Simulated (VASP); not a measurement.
A run of VASP 6.6.1 is set up as follows.

File INCAR:

```
  PREC = Accurate
  ENCUT = 600
  EDIFF = 1E-6
  ISMEAR = 0
  SIGMA = 0.1
  LREAL = False
  LASPH = True
  NELM = 60
  ALGO = Normal
  ISIF = 3
  LWAVE = False
  LCHARG = False
  GGA = PE
  IBRION = 2
  NSW = 100
  EDIFFG = -0.01
```

KPOINTS

```
regular mesh
0
Gamma
  6 6 10
```

File POSCAR:

```
Si5Se
1.0
    6.0962689174      0.0000000000      0.0000000000
   -3.0481344587      5.2795237507      0.0000000000
    0.0000000000      0.0000000000      4.3492630129
Si Se
5 1
Direct
    0.2540053460      0.0000000000      0.0000000000
    0.0000000000      0.2540053460      0.0000000000
    0.7459946540      0.7459946540      0.0000000000
    0.3333333333      0.6666666667      0.0000000000
    0.6666666667      0.3333333333      0.0000000000
    0.0000000000      0.0000000000      0.5000000000
```

Potentials or basis: VASP PAW PBE potentials, release 64 (Si, Se).

Command:

```sh
$ cat potpaw_PBE.64/Si/POTCAR potpaw_PBE.64/Se/POTCAR > POTCAR
$ mpirun -np 1 vasp_std > vasp.out
```

Task: Estimate the relaxed cell.

Result: a = 6.265 Å, b = 6.265 Å, c = 4.039 Å, α = 90.00°, β = 90.00°, γ = 120.00°.

Task: Estimate the space group after relaxing (to 0.1 Å).

Result: P-62m (No. 189).

Task: Predict the relaxed volume.

Result: 22.88 Å³/atom.

The path:
```
step  energy change (eV)  largest force (eV/Å)  pressure (GPa)  volume (Å³)
   1              0.0000                0.1348            0.03       139.98
   2             -0.0157                0.1808           -0.26       140.06
   3             -0.0269                0.2614           -0.64       140.15
   4             -0.0376                0.1750           -0.10       138.86
   5             -0.0444                0.0884            0.62       137.17
   6             -0.0452                0.0414            0.98       136.34
   7             -0.0503                0.0271            1.00       136.16
   8             -0.0635                0.0492            1.08       135.57
   9             -0.0556                0.2441            1.47       134.33
  10             -0.0667                0.1298            1.21       135.12
  11             -0.0756                0.0516            0.47       136.33
  12             -0.0768                0.0067            0.04       137.06
  13             -0.0768                0.0105            0.07       137.00
  14             -0.0768                0.0129            0.09       136.96
  15             -0.0769                0.0132            0.08       137.02
  16             -0.0770                0.0152            0.03       137.20
  17             -0.0770                0.0157            0.01       137.26
  18             -0.0771                0.0067           -0.02       137.29
```

Timing: the PBE cell relaxation behind this (6 atoms in its input) took 17 min on one MPI rank of Intel Xeon Platinum 8488C (Sapphire Rapids). The host was shared with other jobs, which can slow a run.
